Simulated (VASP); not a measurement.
A run of VASP 6.6.1:

The input INCAR:

```
ALGO     = Fast           # electronic algorithm
EDIFF    = 1E-6           # SCF threshold, eV
EDIFFG   = -0.005         # ionic threshold
ENCUT    = 600            # plane-wave cutoff, eV
GGA      = PS             # functional
IBRION   = 2              # ionic algorithm
ISIF     = 3              # what is computed and relaxed
ISMEAR   = 0              # smearing method
LASPH    = True           # aspherical terms in the spheres
LCHARG   = False          # write CHGCAR
LREAL    = False          # projectors in reciprocal space
LWAVE    = False          # write WAVECAR
NELM     = 100            # most SCF steps
NSW      = 100            # ionic steps
PREC     = Accurate       # precision mode
SIGMA    = 0.1            # smearing width, eV
```

KPOINTS

```
k-points
0
Gamma
  18 18 8
```

The input POSCAR:

```
Zr
1.0
    3.2319982225      0.0000000000      0.0000000000
   -1.6159991112      2.7989925656      0.0000000000
    0.0000000000      0.0000000000      5.1470000000
Zr
2
Direct
    0.3333333333      0.6666666667      0.2500000000
    0.6666666667      0.3333333333      0.7500000000
```

Potentials or basis: VASP PAW PBE potentials, release 64 (Zr_sv).

Launch:

```sh
$ cat potpaw_PBE.64/Zr_sv/POTCAR > POTCAR
$ mpirun -np 1 vasp_std > vasp.out
```

Hardware: 1 thread of Oxide Virtual Turin-like Processor, with other jobs on the host.

**Question.** Estimate the wall time of this run.

**Answer.** Wall time 19 min on 1 thread of Oxide Virtual Turin-like Processor (shared host), peak memory 0.27 GiB. Counts: scf iterations 97, k points 185, ion steps 11.
